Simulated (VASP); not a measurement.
## WSO: single point with PBE

System: WSO, a slab with vacuum.

```
CELL_PARAMETERS angstrom
3.03695 0.00000 0.00000
-1.51847 2.63008 0.00000
0.00000 0.00000 30.21242
ATOMIC_POSITIONS crystal
W 0.33333 0.66667 0.30307
O 0.66667 0.33333 0.34081
S 0.66667 0.33333 0.24980
```

This cell differs from its parent crystal: strain +1.5%.

* Program: VASP 6.6.1
* Task: single point
* Functional: PBE
* Potentials or basis: VASP PAW PBE potentials, release 64 (W_sv, O, S)
* Cutoff: 520 eV
* k mesh: 12 × 12 × 1
* Occupations: fermi-dirac, width 0.02 eV
* Spin: no spin polarisation
* Dipole correction: yes
* Further INCAR settings: ALGO = Normal; EDIFF = 1e-07; NBANDS = 20

- Largest force: 0.486 eV/Å
- Band gap on the k mesh: 1.22 eV (least direct gap 2.17 eV)

Forces on the atoms (eV/Å):
```
W    0.000  0.000 -0.130
O    0.000  0.000  0.486
S    0.000  0.000 -0.356
```

Levels at points of the mesh, in eV from the valence-band top:
| k point | band 9 | band 10 | band 11 | band 12 | band 13 | band 14 | band 15 | band 16 | band 17 | band 18 |
| --- | --- | --- | --- | --- | --- | --- | --- | --- | --- | --- |
| (0.00, 0.00, 0.00) | -5.46 | -3.51 | -2.55 | -2.55 | 0.00 | 2.17 | 2.17 | 2.65 | 2.65 | 3.44 |
| (0.50, 0.00, 0.00) | -5.35 | -5.34 | -3.07 | -2.65 | -1.46 | 2.32 | 2.65 | 3.30 | 4.42 | 5.94 |

Run time: 2.7 min on 1 thread of Intel(R) Xeon(R) Platinum 8259CL CPU @ 2.50GHz (Skylake/Cascade Lake) (shared host), peak memory 0.42 GiB.

Caveat: the cell differs from its parent crystal (strain +1.5%); spin-orbit coupling is left out, which moves the levels of the heavy elements.
